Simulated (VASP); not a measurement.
BN: single point with PBEsol

BN:

```
B N
1.0
     2.54207    0.00000    0.00000
    -1.27103    2.20149    0.00000
     0.00000    0.00000    4.16063
B N
2 2
Direct
  0.33333 0.66667 0.99966
  0.66667 0.33333 0.49966
  0.33333 0.66667 0.37434
  0.66667 0.33333 0.87434
```

```json
{"Program": "VASP 6.6.1", "Task": "single point", "Functional": "PBEsol", "Potentials or basis": "VASP PAW PBE potentials, release 64 (B, N)", "Cutoff": "600 eV", "k mesh": "9 × 9 × 6", "Occupations": "gaussian, width 0.01 eV", "Spin": "non-collinear spin, zero start, spin-orbit coupling", "Starting moments": "[[0.0, 0.0, 0.0], [0.0, 0.0, 0.0], [0.0, 0.0, 0.0], [0.0, 0.0, 0.0]] μB"}
```

The pressure is 4.1 GPa and the net moment is 0.00 μB per cell. The valence electrons inside the program's atomic spheres are B 2.06; N 3.97.

Stress tensor (GPa, compression positive):
```
 0.56  0.00  0.00
 0.00  0.56  0.00
 0.00  0.00 11.31
```

Moments on the atoms (μB; x, y, z):
```
B   0.00 0.00 0.00
B   0.00 0.00 0.00
N   0.00 0.00 0.00
N   0.00 0.00 0.00
```

Wall time 120 s on 1 thread of Intel Xeon 8481C, on a shared host, peak memory 0.24 GiB.

Caveat: the stress differs along the axes, from 1 to 11 GPa; the PAW data sets were made with another functional, which shifts forces and pressure a little.
